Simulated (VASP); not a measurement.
SiC: single point with PBE+D3(BJ)

SiC, a slab with vacuum:

```
CELL_PARAMETERS angstrom
3.14889 0.00000 0.00000
-1.57444 2.72702 0.00000
0.00000 0.00000 18.20000
ATOMIC_POSITIONS crystal
Si 0.00000 0.00000 0.60582
C 0.66667 0.33333 0.60608
```

| Property | Result |
| --- | --- |
| Program | VASP 6.6.1 |
| Task | single point |
| Functional | PBE |
| Dispersion | D3(BJ) |
| Potentials or basis | VASP PAW PBE potentials, release 64 (Si, C) |
| Cutoff | 520 eV |
| k mesh | 12 × 12 × 1 |
| Occupations | gaussian, width 0.04 eV |
| Spin | no spin polarisation |

```
Largest force              : 0.027 eV/Å
Band gap on the k mesh     : 2.39 eV
Dispersion energy per atom : -0.119 eV
```

Forces on the atoms (eV/Å):
```
Si   0.000  0.000  0.027
C    0.000  0.000 -0.027
```

Levels at points of the mesh, in eV from the valence-band top:
| k point | band 2 | band 3 | band 4 | band 5 | band 6 | band 7 |
| --- | --- | --- | --- | --- | --- | --- |
| (0.00, 0.00, 0.00) | -3.63 | -1.40 | -1.40 | 2.96 | 4.76 | 5.04 |
| (0.50, 0.00, 0.00) | -7.80 | -2.89 | -0.68 | 2.44 | 3.55 | 7.84 |

It took 55 s on 1 thread of AMD EPYC 7R43 64-Core Processor (Zen 3) (shared host), peak memory 0.25 GiB.
